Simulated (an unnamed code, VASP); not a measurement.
Two plane-wave programs on TiSi4Ni3

```
CELL_PARAMETERS angstrom
3.20257 1.84901 2.83064
-3.20257 1.84901 2.83064
0.00000 -3.69801 2.83064
ATOMIC_POSITIONS crystal
Ti 0.36187 0.36187 0.36187
Si 0.33180 0.85855 0.15221
Si 0.15221 0.33180 0.85855
Si 0.85855 0.15221 0.33180
Si 0.65889 0.65889 0.65889
Ni 0.64982 0.12893 0.85791
Ni 0.85791 0.64982 0.12893
Ni 0.12893 0.85791 0.64982
```

Alike in both runs: functional PBE; k mesh 6 × 6 × 6; occupations gaussian, width 0.1 eV; no spin polarisation.

The unnamed code relaxed the structure, and its values are those at the end. VASP's run is a single point on that final structure, the one shown.

```csv
,VASP,unnamed code
version,VASP 6.6.1,unnamed code
potentials or method,"VASP PAW PBE potentials, release 64 (Ti_sv, Si, Ni)","scalar-relativistic, plane waves, PAW"
plane-wave cutoff (eV),520,420
valence electrons in the cell,58,82
```

|  | VASP | unnamed code | unnamed code less VASP |
| --- | --- | --- | --- |
| gap on the k mesh at the Fermi level (eV) | none | none | - |
| pressure (GPa) | 0.1 | 0.1 | 0.00 |
| rms of the force components (eV/Å) | 0.012 | 0.010 | -0.0020 |

A gap of «none» marks a metal or a gap that the smearing closes. With one functional, cell and mesh, what is left measures potentials, basis and numerics. VASP's potentials hold 58 valence electrons a cell and the unnamed code's 82, so a difference there can come from the potentials and not from the codes.

Cost of the runs:

|  | unnamed code | VASP |
| --- | --- | --- |
| wall time | 81 s | not given |
| run on | 4 threads | 1 core |
| processor | AMD EPYC (Zen 3) | AMD EPYC 7R43 (Zen 3) |
| launch command | `dft run input.yaml --threads 4 --pin off --max-ram 8192MiB --backend cpu --events-out ev --progress --plain --runs-dir out` | `mpirun -np 1 vasp_std > vasp.out` |

Each time is that of a single run on a shared host, so it is rough. The unnamed code's time covers its whole relaxation, of 4 steps. The unnamed code was a development build.
